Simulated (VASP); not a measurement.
# Al2O3 (R-3c) in VASP: a series of runs

The runs below take Al2O3 through single point, relaxation of cell and atoms, with PBEsol.

Everything below comes from runs of VASP 6.6.1. Logs are shortened: lines on timing, memory, paths and dates and some standing lists are left out, and cuts for length are marked.

### Step 1. The cell of the first run

Symmetry: R-3c, No. 167, trigonal system. The conventional cell has a = 4.772 Å, b = 4.772 Å, c = 13.019 Å, α = 90.00°, β = 90.00°, γ = 120.00°. Within 2.5 Å of Al (site symmetry 3) lie 6 O at 1.86 to 1.97 Å. O (site symmetry 2) has 4 Al at 1.86 to 1.97 Å and 12 O at 2.53 to 2.88 Å within 2.9 Å.

### Step 2. Single point, PBEsol

INCAR

```
SYSTEM = Al2O3
PREC = Accurate
ENCUT = 520
EDIFF = 1E-7
ISMEAR = 0
SIGMA = 0.1
LREAL = .FALSE.
LASPH = .TRUE.
NELM = 100
ALGO = Normal
ISIF = 2
LWAVE = .FALSE.
LCHARG = .TRUE.
GGA = PS
LELF = .TRUE.
LVHAR = .TRUE.
NBANDS = 35
```

KPOINTS

```
Automatic mesh
0
G
  6 6 6
  0 0 0
```

POSCAR

```
Al2O3
1.0
    2.3861184640      1.3776261375      4.3397017457
   -2.3861184640      1.3776261375      4.3397017457
    0.0000000000     -2.7552522750      4.3397017457
Al O
4 6
Direct
    0.3520467668      0.3520467668      0.3520467668
    0.1479532332      0.1479532332      0.1479532332
    0.6479532332      0.6479532332      0.6479532332
    0.8520467668      0.8520467668      0.8520467668
    0.5556795503      0.9443204497      0.2500000000
    0.2500000000      0.5556795503      0.9443204497
    0.9443204497      0.2500000000      0.5556795503
    0.4443204497      0.0556795503      0.7500000000
    0.7500000000      0.4443204497      0.0556795503
    0.0556795503      0.7500000000      0.4443204497
```

Potentials or basis: VASP PAW PBE potentials, release 64 (Al, O).

Launch:

```sh
$ cat potpaw_PBE.64/Al/POTCAR potpaw_PBE.64/O/POTCAR > POTCAR
$ mpirun -np 1 vasp_std > vasp.out
```

OUTCAR:

```text
SYSTEM = Al2O3
   PREC = Accurate
   ENCUT = 520
   EDIFF = 1E-7
   ISMEAR = 0
   LREAL = .FALSE.
   LASPH = .TRUE.
   NELM = 100
   ISIF = 2
   GGA = PS

 ion  position               nearest neighbor table
   1  0.352  0.352  0.352-   9 1.86   8 1.86  10 1.86   7 1.97   6 1.97   5 1.97   2 2.66   3 2.80
                             3 2.80   3 2.80   2 3.23   2 3.23   2 3.23
   2  0.148  0.148  0.148-  10 1.86   8 1.86   9 1.86   7 1.97   6 1.97   5 1.97   1 2.66   4 2.80
                             4 2.80   4 2.80   1 3.23   1 3.23   1 3.23
   3  0.648  0.648  0.648-   6 1.86   5 1.86   7 1.86   9 1.97  10 1.97   8 1.97   4 2.66   1 2.80
                             1 2.80   1 2.80   4 3.23   4 3.23   4 3.23
   4  0.852  0.852  0.852-   7 1.86   5 1.86   6 1.86   9 1.97  10 1.97   8 1.97   3 2.66   2 2.80
                             2 2.80   2 2.80   3 3.23   3 3.23   3 3.23
   5  0.556  0.944  0.250-   3 1.86   4 1.86   1 1.97   2 1.97
   6  0.250  0.556  0.944-   3 1.86   4 1.86   1 1.97   2 1.97
   7  0.944  0.250  0.556-   4 1.86   3 1.86   1 1.97   2 1.97
   8  0.444  0.056  0.750-   1 1.86   2 1.86   3 1.97   4 1.97
   9  0.750  0.444  0.056-   1 1.86   2 1.86   3 1.97   4 1.97
  10  0.056  0.750  0.444-   2 1.86   1 1.86   3 1.97   4 1.97

  LATTYP: Found a trigonal (rhomboedric) cell.
 ALAT       =     5.1404694669
 COS(alpha) =     0.5690683120

  Lattice vectors:

 A1 = (   2.3861184640,   1.3776261375,   4.3397017457)
 A2 = (  -2.3861184640,   1.3776261375,   4.3397017457)
 A3 = (   0.0000000000,  -2.7552522750,   4.3397017457)

Analysis of symmetry for initial positions (statically):
=====================================================================
 Subroutine PRICEL returns:
 Original cell was already a primitive cell.

 Routine SETGRP: Setting up the symmetry group for a
 trigonal (rhombohedral) supercell.

 Subroutine GETGRP returns: Found 12 space group operations
 (whereof  6 operations were pure point group operations)
 out of a pool of 12 trial point group operations.

The static configuration has the point symmetry S_6 .
 The point group associated with its full space group is D_3d.

Analysis of symmetry for dynamics (positions and initial velocities):
=====================================================================
 Subroutine PRICEL returns:
 Original cell was already a primitive cell.

 Routine SETGRP: Setting up the symmetry group for a
 trigonal (rhombohedral) supercell.

 Subroutine GETGRP returns: Found 12 space group operations
 (whereof  6 operations were pure point group operations)
 out of a pool of 12 trial point group operations.

The dynamic configuration has the point symmetry S_6 .
 The point group associated with its full space group is D_3d.

 Subroutine INISYM returns: Found 12 space group operations
 (whereof  6 operations are pure point group operations),
 and found     1 'primitive' translations

----------------------------------------------------------------------------------------

                                     Primitive cell

  volume of cell :      85.5923

  direct lattice vectors                    reciprocal lattice vectors
     2.386118464  1.377626138  4.339701746     0.209545338  0.120981057  0.076810194
    -2.386118464  1.377626138  4.339701746    -0.209545338  0.120981057  0.076810194
     0.000000000 -2.755252275  4.339701746     0.000000000 -0.241962115  0.076810194

  length of vectors
     5.140469467  5.140469467  5.140469467     0.253861125  0.253861125  0.253861125

  position of ions in fractional coordinates (direct lattice)
     0.352046767  0.352046767  0.352046767
     0.147953233  0.147953233  0.147953233
     0.647953233  0.647953233  0.647953233
     0.852046767  0.852046767  0.852046767
     0.555679550  0.944320450  0.250000000
     0.250000000  0.555679550  0.944320450
     0.944320450  0.250000000  0.555679550
     0.444320450  0.055679550  0.750000000
     0.750000000  0.444320450  0.055679550
     0.055679550  0.750000000  0.444320450

  ion indices of the primitive-cell ions
   primitive index   ion index
                 1           1
                 2           2
                 3           3
                 4           4
                 5           5
                 6           6
                 7           7
                 8           8
                 9           9
                10          10

----------------------------------------------------------------------------------------

 KPOINTS: Automatic mesh

Automatic generation of k-mesh.
 Grid dimensions read from file:
 generate k-points for:    6    6    6

 Generating k-lattice:

  Cartesian coordinates                     Fractional coordinates (reciprocal lattice)
     0.034924223  0.020163510  0.012801699     0.166666667  0.000000000  0.000000000
    -0.034924223  0.020163510  0.012801699     0.000000000  0.166666667  0.000000000
     0.000000000 -0.040327019  0.012801699     0.000000000  0.000000000  0.166666667

  Length of vectors
     0.042310188  0.042310188  0.042310188

  Shift w.r.t. Gamma in fractional coordinates (k-lattice)
     0.000000000  0.000000000  0.000000000

 Subroutine IBZKPT returns following result:
 ===========================================

 Found     32 irreducible k-points:

 Following reciprocal coordinates:
            Coordinates               Weight
  0.000000  0.000000  0.000000      1.000000
  0.166667  0.000000 -0.000000      6.000000
  0.333333 -0.000000 -0.000000      6.000000
  0.500000  0.000000 -0.000000      3.000000
  0.166667  0.166667 -0.000000      6.000000
  0.333333  0.166667 -0.000000     12.000000
[... 16 lines left out ...]
  0.500000  0.500000  0.166667      6.000000
 -0.333333  0.500000  0.166667     12.000000
 [... further k-points ...]
   k-points           NKPTS =     32   k-points in BZ     NKDIM =     32   number of bands    NBANDS=     35
   number of dos      NEDOS =    301   number of ions     NIONS =     10
   total plane-waves  NPLWV =  64000
   dimension x,y,z NGX =    40 NGY =   40 NGZ =   40
   dimension x,y,z NGXF=    80 NGYF=   80 NGZF=   80
   ions per type =               4   6
   NGX,Y,Z   is equivalent  to a cutoff of  12.94, 12.94, 12.94 a.u.
   NGXF,Y,Z  is equivalent  to a cutoff of  25.87, 25.87, 25.87 a.u.
 SYSTEM =  Al2O3
   PREC   = accura    normal or accurate (medium, high low for compatibility)
   ISTART =      0    job   : 0-new  1-cont  2-samecut
   ICHARG =      2    charge: 1-file 2-atom 10-const
   ISPIN  =      1    spin polarized calculation?
   LNONCOLLINEAR =      F non collinear calculations
   LSORBIT =      F    spin-orbit coupling
   LASPH  =      T    aspherical Exc in radial PAW
   ENCUT  =  520.0 eV  38.22 Ry    6.18 a.u.   9.56  9.56  9.56*2*pi/ulx,y,z
   NELM   =    100;   NELMIN=  2; NELMDL= -5     # of ELM steps
   EDIFF  = 0.1E-06   stopping-criterion for ELM
   LREAL  =      F    real-space projection
   EDIFFG = 0.1E-05   stopping-criterion for IOM
   NSW    =      0    number of steps for IOM
   IBRION =     -1    ionic relax: 0-MD 1-quasi-New 2-CG
   NFREE  =      0    steps in history (QN), initial steepest desc. (CG)
   ISIF   =      2    stress and relaxation
   ISYM   =      2    0-nonsym 1-usesym 2-fastsym
   POTIM  = 0.5000    time-step for ionic-motion
   TEBEG  =    0.0;   TEEND  =   0.0 temperature during run
   PSTRESS=    0.0 pullay stress
   NELECT =      48.0000    total number of electrons
   NUPDOWN=      -1.0000    fix difference up-down
   EMIN   =  10.00;   EMAX   =-10.00  energy-range for DOS
   EFERMI =   0.00;   METHOD = LEGACY
   ISMEAR =     0;   SIGMA  =   0.10  broadening in eV -4-tet -1-fermi 0-gaus
   EFERMI_NEDOS =   21; number of points for ismear=-14 and -15
   IALGO  =     38    algorithm
   IMIX   =      4    mixing-type and parameters
     AMIX     =   0.40;   BMIX     =  1.00
     AMIX_MAG =   1.60;   BMIX_MAG =  1.00
  volume/ion in A,a.u.               =       8.56        57.76
  Fermi-wavevector in a.u.,A,eV,Ry     =   1.350031  2.551189 24.797757  1.822584
  Thomas-Fermi vector in A             =   2.477569
   LORBIT       =      0    0 simple, 1 ext, 2 COOP (PROOUT), +10 PAW based schemes
   GGA     = PS    functional components
   LHFCALC =     F    Hartree Fock is set to
   AEXX    =    0.0000 exact exchange contribution
   IVDW    =     0    specifies the selected vdW correction
   LEPSILON=     F    determine dielectric tensor
   LRPA    =     F    only Hartree local field effects (RPA)
 non-spin polarized calculation
 Gauss-broadening in eV      SIGMA  =   0.10
  energy-cutoff  :      520.00
  volume of cell :       85.59
 maximum number of plane-waves:      2328
 NGX is ok and might be reduce to    40
   NGX = 19   NGY = 19   NGZ = 19

 number of electron      48.0000012 magnetization

 Free energy of the ion-electron system (eV)
  ---------------------------------------------------
  ext. energy  EPLUGINS =         0.00000000
  ---------------------------------------------------
  free energy    TOTEN  =       -78.66418721 eV

  energy without entropy =      -78.66418721  energy(sigma->0) =      -78.66418721

 E-fermi :   6.4152     XC(G=0): -11.9074

 val. band max:        5.9465083921   @ k =   0.0000   0.0000   0.0000
 cond. band min:      11.9986412034   @ k =   0.0000   0.0000   0.0000
 fundamental gap:      6.0521328113
 Fermi energy:         6.4152253571

 k-point     1 :       0.0000    0.0000    0.0000
  band No.  band energies     occupation
      1     -13.2007      2.00000
      2     -10.8478      2.00000
      3     -10.5617      2.00000
      4     -10.5617      2.00000
      5     -10.2368      2.00000
      6     -10.2368      2.00000
[... 27 lines left out ...]
     34      19.4366      0.00000
     35      20.3625      0.00000

 k-point     2 :       0.1667    0.0000   -0.0000
  band No.  band energies     occupation
      1     -13.0568      2.00000
      2     -10.9248      2.00000
      3     -10.6425      2.00000
      4     -10.5894      2.00000
      5     -10.3063      2.00000
      6     -10.2479      2.00000
[... 27 lines left out ...]
     34      18.7814      0.00000
     35      20.2395      0.00000
[... 796 lines left out ...]
     34      19.1374      0.00000
     35      19.4825      0.00000

 k-point    24 :      -0.3333    0.5000    0.1667
  band No.  band energies     occupation
      1     -11.8895      2.00000
      2     -11.5113      2.00000
      3     -11.2484      2.00000
      4     -11.0245      2.00000
      5     -10.4285      2.00000
      6     -10.2163      2.00000
[... 27 lines left out ...]
     34      19.1481      0.00000
     35      19.2955      0.00000

 [... further k-points ...]
[... 5 lines left out ...]
  --------------------------------------------------------------------------------------
  -------------------------------------------------------------------------------------
  Total        0.1526434      0.1526434     -0.0417218      0.0000000     -0.0000000      0.0000000
  in kB        2.8572881      2.8572881     -0.7809790      0.0000000     -0.0000000      0.0000000
  external PRESSURE =       1.6445324 kB  Pullay stress =       0.0000000 kB

 VOLUME and BASIS-vectors are now :
 -----------------------------------------------------------------------------
  energy-cutoff  :      520.00
  volume of cell :       85.59
      direct lattice vectors                 reciprocal lattice vectors
     2.386118464  1.377626138  4.339701746     0.209545338  0.120981057  0.076810194
    -2.386118464  1.377626138  4.339701746    -0.209545338  0.120981057  0.076810194
     0.000000000 -2.755252275  4.339701746     0.000000000 -0.241962115  0.076810194

 POSITION                                       TOTAL-FORCE (eV/Angst)
 -----------------------------------------------------------------------------------
      0.00000      0.00000      4.58333        -0.000000     -0.000000      0.003710
      0.00000      0.00000      1.92622        -0.000000     -0.000000     -0.003710
      0.00000      0.00000      8.43577        -0.000000      0.000000     -0.003710
      0.00000      0.00000     11.09289        -0.000000     -0.000000      0.003710
     -0.92734      1.37763      7.59448         0.017822     -0.000000     -0.000000
     -0.72939     -1.49192      7.59448        -0.008911      0.015434     -0.000000
      1.65673      0.11429      7.59448        -0.008911     -0.015434     -0.000000
      0.92734     -1.37763      5.42463        -0.017822      0.000000     -0.000000
      0.72939      1.49192      5.42463         0.008911     -0.015434     -0.000000
     -1.65673     -0.11429      5.42463         0.008911      0.015434     -0.000000
 -----------------------------------------------------------------------------------
    total drift:                               -0.000000      0.000000      0.000000

  FREE ENERGIE OF THE ION-ELECTRON SYSTEM (eV)
  ---------------------------------------------------
  free  energy   TOTEN  =       -78.6641872079 eV

  energy  without entropy=      -78.6641872079  energy(sigma->0) =      -78.66418721
```

Wall time 3 min (1 thread of Intel Xeon 8259CL, shared host); peak memory 0.26 GiB.

Results:

```
Free energy            : -78.6642 eV
Pressure               : 0.2 GPa
Largest force          : 0.018 eV/Å
Band gap on the k mesh : 6.05 eV
```

Forces in eV/Å, atoms in the order of the input:
```
Al   0.000  0.000  0.004
Al   0.000  0.000 -0.004
Al   0.000  0.000 -0.004
Al   0.000  0.000  0.004
O    0.018  0.000  0.000
O   -0.009  0.015  0.000
O   -0.009 -0.015  0.000
O   -0.018  0.000  0.000
O    0.009 -0.015  0.000
O    0.009  0.015  0.000
```

Caveat: the PAW data sets were made with another functional, which shifts forces and pressure a little.

### Step 3. Relaxation of cell and atoms, PBEsol

This run uses another cell than the first one, of 8.50 Å³/atom.

INCAR

```
PREC = Accurate
ENCUT = 600
EDIFF = 1E-7
ISMEAR = 0
SIGMA = 0.1
LREAL = False
LASPH = True
NELM = 60
ALGO = Normal
ISIF = 3
LWAVE = False
LCHARG = False
GGA = PS
IBRION = 2
NSW = 100
EDIFFG = -0.05
```

KPOINTS

```
regular mesh
0
Gamma
  6 6 6
```

POSCAR

```
Al2O3
1.0
    2.3888550400      1.3792061000      4.3007147300
   -2.3888550400      1.3792061000      4.3007147300
    0.0000000000     -2.7584122000      4.3007147300
Al O
4 6
Direct
    0.3559600000      0.3559600000      0.3559600000
    0.1440400000      0.1440400000      0.1440400000
    0.6440400000      0.6440400000      0.6440400000
    0.8559600000      0.8559600000      0.8559600000
    0.5526000000      0.9474000000      0.2500000000
    0.2500000000      0.5526000000      0.9474000000
    0.9474000000      0.2500000000      0.5526000000
    0.4474000000      0.0526000000      0.7500000000
    0.7500000000      0.4474000000      0.0526000000
    0.0526000000      0.7500000000      0.4474000000
```

Potentials or basis: VASP PAW PBE potentials, release 64 (Al, O).

Launch:

```sh
$ cat potpaw_PBE.64/Al/POTCAR potpaw_PBE.64/O/POTCAR > POTCAR
$ mpirun -np 1 vasp_std > vasp.out
```

It took 14 min on 1 thread of Intel Xeon 8259CL, shared host; peak memory 0.3 GiB.

It converged, with:

```yaml
Free_energy: -78.6805 eV
Relaxed_volume: 8.56 Å³/atom
Relaxed_cell: a = 5.139 Å, b = 5.139 Å, c = 5.139 Å, α = 55.33°, β = 55.33°, γ = 55.33°
Space_group_after_relaxing_to_0.1_Å: R-3c (No. 167)
Energy_gained_by_relaxing: 8.4 meV/atom
Ionic_steps: 6
Pressure_after_relaxing: 0.0 GPa
Largest_force_after_relaxing: 0.009 eV/Å
Band_gap_on_the_k_mesh: 6.05 eV
```

Forces on the atoms (eV/Å):
```
Al   0.000  0.000 -0.009
Al   0.000  0.000  0.009
Al   0.000  0.000  0.009
Al   0.000  0.000 -0.009
O   -0.004  0.000  0.000
O    0.002 -0.004  0.000
O    0.002  0.004  0.000
O    0.004  0.000  0.000
O   -0.002  0.004  0.000
O   -0.002 -0.004  0.000
```

Stress tensor (GPa, compression positive):
```
 0.04  0.00  0.00
 0.00  0.04  0.00
 0.00  0.00 -0.23
```

The path:
| step | energy change (eV) | largest force (eV/Å) | pressure (GPa) | volume (Å³) |
| --- | --- | --- | --- | --- |
| 1 | 0.0000 | 0.7199 | 1.86 | 85.02 |
| 2 | -0.0675 | 0.1608 | -1.98 | 86.24 |
| 3 | -0.0678 | 0.1233 | -2.22 | 86.32 |
| 4 | -0.0820 | 0.0677 | 1.05 | 85.16 |
| 5 | -0.0827 | 0.0337 | 0.47 | 85.37 |
| 6 | -0.0843 | 0.0085 | -0.05 | 85.56 |

Final structure:
```xyz
10
Lattice="2.3861 1.3776 4.3384 -2.3861 1.3776 4.3384 0.0000 -2.7552 4.3384" Properties=species:S:1:pos:R:3 pbc="T T T"
Al    0.0000    0.0000    4.5826
Al    0.0000    0.0000    1.9251
Al    0.0000    0.0000    8.4327
Al    0.0000    0.0000   11.0902
O    -0.9265    1.3776    7.5923
O    -0.7298   -1.4912    7.5923
O     1.6563    0.1136    7.5923
O     0.9265   -1.3776    5.4230
O     0.7298    1.4912    5.4231
O    -1.6563   -0.1136    5.4230
```

Levels at points of the mesh, in eV from the valence-band top:
```
           k point  band 22  band 23  band 24  band 25  band 26  band 27
(0.00, 0.00, 0.00)    -0.03    -0.03     0.00     6.05     8.92    10.60
(0.50, 0.00, 0.00)    -0.90    -0.27    -0.27     9.27     9.27     9.49
(0.50, 0.50, 0.00)    -0.91    -0.74    -0.25     9.42     9.56     9.74
(0.50, 0.50, 0.50)    -0.37    -0.37    -0.37     8.49     8.49    10.91
```

Caveat: the PAW data sets were made with another functional, which shifts forces and pressure a little.
